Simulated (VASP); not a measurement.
Set up this calculation in VASP 6.6.1, as the native input.

| Quantity | Value |
| --- | --- |
| Task | single point |
| Functional | r2SCAN |
| Potentials or basis | VASP PAW PBE potentials, release 64 (In_d, P) |
| Cutoff | 550 eV |
| k mesh | 8 × 8 × 8 |
| Occupations | gaussian, width 0.05 eV |
| Spin | no spin polarisation |
| Dipole correction | no |
| Further INCAR settings | ALGO = Normal; EDIFF = 1e-06; NBANDS = 16 |

Crystal: InP.

```xyz
2
Lattice="0.0000 2.9536 2.9536 2.9536 0.0000 2.9536 2.9536 2.9536 0.0000" Properties=species:S:1:pos:R:3 pbc="T T T"
In    0.0000    0.0000    0.0000
P     4.4304    4.4304    4.4304
```

One way to write it, as run:

POSCAR

```
InP
1.0
    0.0000000000      2.9535689347      2.9535689347
    2.9535689347      0.0000000000      2.9535689347
    2.9535689347      2.9535689347      0.0000000000
In P
1 1
Direct
    0.0000000000      0.0000000000      0.0000000000
    0.7500000000      0.7500000000      0.7500000000
```

INCAR.step1

```
PREC = Accurate
ENCUT = 550
ISMEAR = 0
SIGMA = 0.05
LREAL = F
LASPH = T
NELM = 120
NBANDS = 16
GGA = PE
ALGO = Normal
EDIFF = 1E-5
LWAVE = T
LCHARG = F
GGA_COMPAT = F
```

INCAR.step2

```
PREC = Accurate
ENCUT = 550
EDIFF = 1E-6
ISMEAR = 0
SIGMA = 0.05
LREAL = F
LASPH = T
NELM = 120
ALGO = Normal
ISIF = 2
LWAVE = F
LCHARG = F
METAGGA = R2SCAN
LMIXTAU = T
NBANDS = 16
ISTART = 1
GGA_COMPAT = F
```

KPOINTS

```
Automatic mesh
0
Gamma
  8 8 8
```

Potentials or basis: VASP PAW PBE potentials, release 64 (In_d, P).

The run is started by

```bash
$ cat potpaw_PBE.64/In_d/POTCAR potpaw_PBE.64/P/POTCAR > POTCAR
$ cp INCAR.step1 INCAR
$ mpirun -np 1 vasp_std > vasp.out
$ cp INCAR.step2 INCAR
$ mpirun -np 1 vasp_std > vasp.out
```

It gave:

```
Pressure               : -0.1 GPa
Band gap on the k mesh : 1.03 eV
```

Caveat: the PAW data sets were made with another functional, which shifts forces and pressure a little; spin-orbit coupling is left out, which moves the levels of the heavy elements.

Wall time 81 s on 1 thread of Intel(R) Xeon(R) Processor (Emerald Rapids), on a shared host, peak memory 0.19 GiB.
